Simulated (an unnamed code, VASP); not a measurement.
# Si2Ni: VASP beside the unnamed code

File INCAR:

```
  PREC = Accurate
  ENCUT = 520
  EDIFF = 1E-7
  ISMEAR = -1
  SIGMA = 0.05
  LREAL = F
  LASPH = T
  NELM = 150
  ALGO = Normal
  ISIF = 2
  LWAVE = F
  LCHARG = F
  ISPIN = 2
  MAGMOM = 1 0 0
  LORBIT = 11
  LMAXMIX = 4
  NBANDS = 20
```

File KPOINTS:

```
Automatic mesh
0
Gamma
  9 9 9
```

File POSCAR:

```
Si2Ni
1.0
    0.0000000000      2.6664684948      2.6664684948
    2.6664684948      0.0000000000      2.6664684948
    2.6664684948      2.6664684948      0.0000000000
Ni Si
1 2
Direct
    0.0000000000      0.0000000000      0.0000000000
    0.7500000000      0.7500000000      0.7500000000
    0.2500000000      0.2500000000      0.2500000000
```

File input.yaml:

```yaml
crystal:
  lattice:
    - [0.0, 2.6664684948, 2.6664684948]
    - [2.6664684948, 0.0, 2.6664684948]
    - [2.6664684948, 2.6664684948, 0.0]
  atoms:
    - { symbol: Ni, position: [0.0, 0.0, 0.0], spin: 1.0 }
    - { symbol: Si, position: [0.75, 0.75, 0.75] }
    - { symbol: Si, position: [0.25, 0.25, 0.25] }
hamiltonian:
  xc: lda
  pseudopotentials: { kind: paw }
magnetization:
  spin_polarized: true
kpoints:
  mp_grid: { grid: [9, 9, 9] }
scf:
  occupations: { method: fermi_dirac, width: 0.05 }
output:
  forces: true
  stress: true
  eigenvalues: true
```

Alike in both runs: task single point; functional LDA; k mesh 9 × 9 × 9; occupations fermi-dirac, width 0.05 eV; collinear spin.

```csv
,VASP,unnamed code
version,VASP 6.6.1,unnamed code
potentials or method,"VASP PAW LDA potentials, release 64 (Ni, Si)",unnamed-code PAW
plane-wave cutoff (eV),520,420
valence electrons in the cell,18,26
```

```tsv
	VASP	unnamed code	unnamed code less VASP
gap on the k mesh at the Fermi level (eV)	none	none	-
pressure (GPa)	2.3	2.1	-0.19
net moment per atom (μB)	0.00	0.00	0.000
```

LDA's correlation is that of Perdew and Zunger in VASP and of Perdew and Wang (1992) in the unnamed code. A gap of «none» marks a metal or a gap that the smearing closes. VASP's potentials hold 18 valence electrons a cell and the unnamed code's 26, so a difference there can come from the potentials and not from the codes.

Cost of the runs:

- unnamed code: 2.3 s of wall time on 2 threads of an AMD EPYC 7R43 (Zen 3), started by `dft run input.yaml --threads 2 --pin off --max-ram 5632MiB --backend cpu --events-out ev --progress --plain --runs-dir out`.

Each run was timed once on a host shared with other jobs, which can slow it. A run may also have computed things that aren't shown. The unnamed code was a development build. These times show the scale of the cost.
